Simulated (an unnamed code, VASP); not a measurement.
# Gd: VASP beside the unnamed code

INCAR

```
SYSTEM = Gd
ALGO     = All            ! electronic algorithm
EDIFF    = 1E-6           ! SCF threshold, eV
ENCUT    = 690            ! plane-wave cutoff, eV
GGA      = PS             ! functional
GGA_COMPAT= .FALSE.      
ISEARCH  = 1            
ISIF     = 2              ! what is computed and relaxed
ISMEAR   = -1             ! smearing method
ISPIN    = 2              ! spin polarisation
KPAR     = 4            
LASPH    = .TRUE.         ! aspherical terms in the spheres
LCHARG   = .FALSE.        ! write CHGCAR
LMAXMIX  = 6              ! l up to which the mixer works
LORBIT   = 11             ! projections on sites
LREAL    = .FALSE.        ! projectors in reciprocal space
LWAVE    = .FALSE.        ! write WAVECAR
MAGMOM   = 7              ! initial moments
NBANDS   = 19             ! bands
NELM     = 300            ! most SCF steps
PREC     = Accurate       ! precision mode
SIGMA    = 0.05           ! smearing width, eV
```

The input KPOINTS:

```
k-points
0
G
  9 9 9
  0 0 0
```

The input POSCAR:

```
Gd
1.0
   -2.0384109869      2.0384109869      2.0384109869
    2.0384109869     -2.0384109869      2.0384109869
    2.0384109869      2.0384109869     -2.0384109869
Gd
1
Direct
    0.0000000000      0.0000000000      0.0000000000
```

The input input.yaml:

```yaml
crystal:
  lattice:
    - [-2.0384109869, 2.0384109869, 2.0384109869]
    - [2.0384109869, -2.0384109869, 2.0384109869]
    - [2.0384109869, 2.0384109869, -2.0384109869]
  atoms:
    - { symbol: Gd, position: [0.0, 0.0, 0.0], spin: 7.0 }
hamiltonian:
  xc: pbesol
  pseudopotentials: { kind: paw }
magnetization:
  spin_polarized: true
kpoints:
  mp_grid: { grid: [9, 9, 9] }
scf:
  occupations: { method: fermi_dirac, width: 0.05 }
output:
  forces: true
  stress: true
  eigenvalues: true
```

Alike in both runs: task single point; functional PBEsol; k mesh 9 × 9 × 9; occupations fermi-dirac, width 0.05 eV; collinear spin.

|  | VASP | unnamed code |
| --- | --- | --- |
| version | VASP 6.6.1 | unnamed code |
| potentials or method | VASP PAW PBE potentials, release 64 (Gd) | unnamed-code PAW |
| plane-wave cutoff (eV) | 690 | 420 |
| valence electrons in the cell | 18 | 18 |

```tsv
	VASP	unnamed code	unnamed code less VASP
gap on the k mesh at the Fermi level (eV)	none	none	-
pressure (GPa)	-2.8	-2.9	-0.01
net moment per atom (μB)	7.62	7.61	-0.003
size of the moment on the site where the two differ most (μB)	7.00	7.33	+0.329
```

VASP's potentials were made for PBE, not for PBEsol. Site moments also hang on the region over which each program counts them. A gap of «none» marks a metal or a gap that the smearing closes.

Neither program's run includes spin-orbit coupling.

How long it took:

|  | VASP | unnamed code |
| --- | --- | --- |
| wall time | not given | 4.4 s |
| run on | 4 cores (one MPI rank each) | 1 thread |
| processor | Intel Xeon Platinum 8259CL (Skylake/Cascade Lake) | Intel Xeon at 2.3 GHz |
| launch command | `mpirun -np 4 vasp_std > vasp.out` | `dft run input.yaml --threads 1 --pin off --max-ram 3584MiB --backend cpu --events-out ev --progress --plain --runs-dir out` |

Each run was timed once on a shared host, so it is rough. A time includes anything else that the run computed. The unnamed code was a development build. These times show the scale of the cost.
